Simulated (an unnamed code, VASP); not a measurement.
# WSe2 in VASP and in the unnamed code

```
W Se
1.0
     0.00000    3.09248    3.09248
     3.09248    0.00000    3.09248
     3.09248    3.09248    0.00000
W Se
1 2
Direct
  0.00000 0.00000 0.00000
  0.25000 0.25000 0.25000
  0.75000 0.75000 0.75000
```

Alike in both runs: task single point; functional HSE06; k mesh 4 × 4 × 4; occupations fermi-dirac, width 0.02 eV; no spin polarisation.

```csv
,VASP,unnamed code
version,VASP 6.6.1,unnamed code
potentials or method,"VASP PAW PBE potentials, release 64 (W_sv, Se)","plane waves, PAW"
plane-wave cutoff (eV),450,420
valence electrons in the cell,26,46
```

|  | VASP | unnamed code | unnamed code less VASP |
| --- | --- | --- | --- |
| pressure (GPa) | -3.8 | -3.5 | +0.33 |

VASP's potentials hold 26 valence electrons a cell and the unnamed code's 46, so a difference there can come from the potentials and not from the codes. The unnamed code's warnings: filled band counts differ across k points, stress exchange threshold loose, stress scf threshold loose.

The k mesh is coarse, so the values compare programs but aren't converged. Spin-orbit coupling is off throughout.

Run times:

- unnamed code: 9.6 s of wall time on 4 threads (processor not recorded), started by `dft run input.yaml --threads 4 --pin off --max-ram 3686MiB --backend cpu --events-out ev --progress --plain --runs-dir out`.

Each run was timed once on a shared host, so it is rough. A time includes anything else that the run computed. The unnamed code was a development build.
